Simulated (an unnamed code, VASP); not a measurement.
# Rb: VASP beside the unnamed code

```
Rb
1.0
    -3.75620    3.75620    2.02597
     3.75620   -3.75620    2.02597
     3.75620    3.75620   -2.02597
Rb
2
Cartesian
  0.0000 -1.8781 -0.5065
  0.0000 1.8781 0.5065
```

Change from the starting cell: volume scaled by 0.6, LAPW.

Alike in both runs: task single point; functional PBE; k mesh 9 × 9 × 9; occupations fermi-dirac, width 0.08 eV; no spin polarisation.

|  | VASP | unnamed code |
| --- | --- | --- |
| version | VASP 6.6.1 | unnamed code |
| potentials or method | VASP PAW PBE potentials, release 64 (Rb_sv), cutoff 520 eV | all-electron LAPW, scalar-relativistic |

```tsv
	VASP	unnamed code	unnamed code less VASP
pressure (GPa)	3.2	3.2	0.00
traceless stress, the component that is largest in VASP (GPa)	0.15	0.15	+0.001
```

The unnamed code ran all-electron here, and VASP with PAW potentials.

How long it took:

|  | VASP | unnamed code |
| --- | --- | --- |
| wall time | not given | 13 s |
| run on | 1 core | 1 thread |
| processor | AMD EPYC 9R45 (Zen 5) | Arm Neoverse V1 |
| launch command | `mpirun -np 1 vasp_std > vasp.out` | `dft run input.yaml --threads 1 --pin off --max-ram 2048MiB --backend cpu --events-out ev --progress --plain --runs-dir out` |

Each run was timed once on a host shared with other jobs, which can slow it. A run may also have computed things that aren't shown. The unnamed code was a development build. These times show the scale of the cost.
